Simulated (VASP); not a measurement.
# WSe4 (Pm-3m) in VASP: single point with PBE

Aim: the single point of WSe4 with PBE.

Program: VASP 6.6.1. These are calculated values, not measurements. Logs are shortened: lines on timing, memory, paths and dates and some standing lists are left out, and cuts for length are marked.

## (1) The cell of the first run

Symmetry: Pm-3m, No. 221, cubic system. The conventional cell has a = 5.381 Å, b = 5.381 Å, c = 5.381 Å, α = 90.00°, β = 90.00°, γ = 90.00°. W (site symmetry m-3m) has 6 Se at 2.69 Å within 3.5 Å. Within 5.0 Å of Se (site symmetry m-3m) lie 12 Se at 3.80 Å and 8 W at 4.66 Å. Se (site symmetry 4/mmm) has 2 W at 2.69 Å within 3.5 Å.

The cell was generated, and may not be a known phase.

## (2) Single point, PBE

The input, INCAR:

```
PREC = Accurate
ENCUT = 500
EDIFF = 1E-6
ISMEAR = 0
SIGMA = 0.1
LREAL = False
LASPH = True
NELM = 120
ALGO = Normal
ISIF = 2
LWAVE = False
LCHARG = False
GGA = PE
NBANDS = 27
GGA_COMPAT = False
```

The input, KPOINTS:

```
Automatic mesh
0
Gamma
  4 4 4
```

The input, POSCAR:

```
WSe4
1.0
    5.3808545000      0.0000000000      0.0000000000
    0.0000000000      5.3808545000      0.0000000000
    0.0000000000      0.0000000000      5.3808545000
W Se
1 4
Direct
    0.5000000000      0.5000000000      0.5000000000
    0.0000000000      0.0000000000      0.0000000000
    0.0000000000      0.5000000000      0.5000000000
    0.5000000000      0.0000000000      0.5000000000
    0.5000000000      0.5000000000      0.0000000000
```

Potentials or basis: VASP PAW PBE potentials, release 64 (W_sv, Se).

Launch:

```sh
cat potpaw_PBE.64/W_sv/POTCAR potpaw_PBE.64/Se/POTCAR > POTCAR
mpirun -np 1 vasp_std > vasp.out
```

OUTCAR:

```text
PREC = Accurate
   ENCUT = 500
   EDIFF = 1E-6
   ISMEAR = 0
   LREAL = False
   LASPH = True
   NELM = 120
   ISIF = 2
   GGA = PE

 ion  position               nearest neighbor table
   1  0.500  0.500  0.500-   3 2.69   4 2.69   5 2.69   5 2.69   4 2.69   3 2.69
   2  0.000  0.000  0.000-
   3  0.000  0.500  0.500-   1 2.69   1 2.69
   4  0.500  0.000  0.500-   1 2.69   1 2.69
   5  0.500  0.500  0.000-   1 2.69   1 2.69

  LATTYP: Found a simple cubic cell.
 ALAT       =     5.3808545000

  Lattice vectors:

 A1 = (   5.3808545000,   0.0000000000,   0.0000000000)
 A2 = (   0.0000000000,   5.3808545000,   0.0000000000)
 A3 = (   0.0000000000,   0.0000000000,   5.3808545000)

Analysis of symmetry for initial positions (statically):
=====================================================================
 Subroutine PRICEL returns:
 Original cell was already a primitive cell.

 Routine SETGRP: Setting up the symmetry group for a
 simple cubic supercell.

 Subroutine GETGRP returns: Found 48 space group operations
 (whereof 48 operations were pure point group operations)
 out of a pool of 48 trial point group operations.

The static configuration has the point symmetry O_h .

Analysis of symmetry for dynamics (positions and initial velocities):
=====================================================================
 Subroutine PRICEL returns:
 Original cell was already a primitive cell.

 Routine SETGRP: Setting up the symmetry group for a
 simple cubic supercell.

 Subroutine GETGRP returns: Found 48 space group operations
 (whereof 48 operations were pure point group operations)
 out of a pool of 48 trial point group operations.

The dynamic configuration has the point symmetry O_h .

 Subroutine INISYM returns: Found 48 space group operations
 (whereof 48 operations are pure point group operations),
 and found     1 'primitive' translations

----------------------------------------------------------------------------------------

                                     Primitive cell

  volume of cell :     155.7951

  direct lattice vectors                    reciprocal lattice vectors
     5.380854500  0.000000000  0.000000000     0.185844089  0.000000000  0.000000000
     0.000000000  5.380854500  0.000000000     0.000000000  0.185844089  0.000000000
[... 74 lines left out ...]
   ENCUT  =  500.0 eV  36.75 Ry    6.06 a.u.   9.81  9.81  9.81*2*pi/ulx,y,z
   NELM   =    120;   NELMIN=  2; NELMDL= -5     # of ELM steps
   EDIFF  = 0.1E-05   stopping-criterion for ELM
   LREAL  =      F    real-space projection
   EDIFFG = 0.1E-04   stopping-criterion for IOM
   NSW    =      0    number of steps for IOM
   IBRION =     -1    ionic relax: 0-MD 1-quasi-New 2-CG
   NFREE  =      0    steps in history (QN), initial steepest desc. (CG)
   ISIF   =      2    stress and relaxation
   ISYM   =      2    0-nonsym 1-usesym 2-fastsym
   POTIM  = 0.5000    time-step for ionic-motion
   TEBEG  =    0.0;   TEEND  =   0.0 temperature during run
   PSTRESS=    0.0 pullay stress
   NELECT =      38.0000    total number of electrons
   NUPDOWN=      -1.0000    fix difference up-down
   EMIN   =  10.00;   EMAX   =-10.00  energy-range for DOS
   EFERMI =   0.00;   METHOD = LEGACY
   ISMEAR =     0;   SIGMA  =   0.10  broadening in eV -4-tet -1-fermi 0-gaus
   EFERMI_NEDOS =   21; number of points for ismear=-14 and -15
   IALGO  =     38    algorithm
   IMIX   =      4    mixing-type and parameters
     AMIX     =   0.40;   BMIX     =  1.00
     AMIX_MAG =   1.60;   BMIX_MAG =  1.00
  volume/ion in A,a.u.               =      31.16       210.27
  Fermi-wavevector in a.u.,A,eV,Ry     =   1.022865  1.932934 14.235120  1.046252
  Thomas-Fermi vector in A             =   2.156567
   LORBIT       =      0    0 simple, 1 ext, 2 COOP (PROOUT), +10 PAW based schemes
   GGA     = PE    functional components
   LHFCALC =     F    Hartree Fock is set to
   AEXX    =    0.0000 exact exchange contribution
   IVDW    =     0    specifies the selected vdW correction
   LEPSILON=     F    determine dielectric tensor
   LRPA    =     F    only Hartree local field effects (RPA)
 non-spin polarized calculation
 Gauss-broadening in eV      SIGMA  =   0.10
  energy-cutoff  :      500.00
  volume of cell :      155.80
 maximum number of plane-waves:      3977
 NGX is ok and might be reduce to    40

 number of electron      37.9999996 magnetization

 Free energy of the ion-electron system (eV)
  ---------------------------------------------------
  ext. energy  EPLUGINS =         0.00000000
  ---------------------------------------------------
  free energy    TOTEN  =       -22.81408579 eV

  energy without entropy =      -22.76554798  energy(sigma->0) =      -22.78981688

 E-fermi :   1.5220     XC(G=0):  -8.7010

 val. band max:        1.5171734863   @ k =   0.5000   0.2500   0.0000
 cond. band min:       1.5859563062   @ k =   0.5000   0.2500   0.2500
 fundamental gap:      0.0687828199
 Fermi energy:         1.5220156931

 k-point     1 :       0.0000    0.0000    0.0000
  band No.  band energies     occupation
      1     -73.7038      2.00000
      2     -37.7855      2.00000
      3     -37.7855      2.00000
      4     -37.7855      2.00000
      5     -11.6161      2.00000
      6     -10.6492      2.00000
[... 289 lines left out ...]
     26       6.9131      0.00000
     27       6.9131      0.00000

------------------------ aborting loop because EDIFF is reached ----------------------------------------

  FORCE on cell =-STRESS in cart. coord.  units (eV):
  Direction    XX          YY          ZZ          XY          YZ          ZX
  --------------------------------------------------------------------------------------
  -------------------------------------------------------------------------------------
  Total      -12.0576681    -12.0576681    -12.0576681     -0.0000000      0.0000000      0.0000000
  in kB     -123.9995645   -123.9995645   -123.9995645     -0.0000000      0.0000000      0.0000000
  external PRESSURE =    -123.9995645 kB  Pullay stress =       0.0000000 kB

 VOLUME and BASIS-vectors are now :
 -----------------------------------------------------------------------------
  energy-cutoff  :      500.00
  volume of cell :      155.80
      direct lattice vectors                 reciprocal lattice vectors
     5.380854500  0.000000000  0.000000000     0.185844089  0.000000000  0.000000000
     0.000000000  5.380854500  0.000000000     0.000000000  0.185844089  0.000000000
     0.000000000  0.000000000  5.380854500     0.000000000  0.000000000  0.185844089

 POSITION                                       TOTAL-FORCE (eV/Angst)
 -----------------------------------------------------------------------------------
      2.69043      2.69043      2.69043         0.000000      0.000000      0.000000
      0.00000      0.00000      0.00000         0.000000      0.000000      0.000000
      0.00000      2.69043      2.69043         0.000000      0.000000      0.000000
      2.69043      0.00000      2.69043         0.000000      0.000000      0.000000
      2.69043      2.69043      0.00000         0.000000      0.000000      0.000000
 -----------------------------------------------------------------------------------
    total drift:                               -0.000000      0.000000     -0.000000

  FREE ENERGIE OF THE ION-ELECTRON SYSTEM (eV)
  ---------------------------------------------------
  free  energy   TOTEN  =       -22.8140857882 eV

  energy  without entropy=      -22.7655479785  energy(sigma->0) =      -22.78981688
```

Run time: 62 s. Hardware: 1 thread of Intel Xeon 8481C, shared host; peak memory 0.25 GiB.

Results:

* Free energy: -22.8141 eV
* Pressure: -12.4 GPa
* Band gap on the k mesh: zero (bands 19 and 20 overlap by 1.25 eV)

Levels at points of the mesh, in eV from the Fermi level:
| k point | band 17 | band 18 | band 19 | band 20 | band 21 | band 22 |
| --- | --- | --- | --- | --- | --- | --- |
| (0.00, 0.00, 0.00) | -0.88 | -0.85 | -0.85 | -0.85 | 0.26 | 0.26 |
| (0.50, 0.00, 0.00) | -0.69 | -0.69 | -0.64 | -0.26 | -0.26 | 0.26 |
| (0.50, 0.50, 0.00) | -0.56 | 0.07 | 0.39 | 0.39 | 0.50 | 1.02 |
| (0.50, 0.50, 0.50) | -0.23 | 0.09 | 0.09 | 0.09 | 1.73 | 1.73 |

Caveat: the cell stands under tension; spin-orbit coupling is left out, which moves the levels of the heavy elements.

The gap in the log of VASP goes by the Fermi energy; the results here count the filled bands.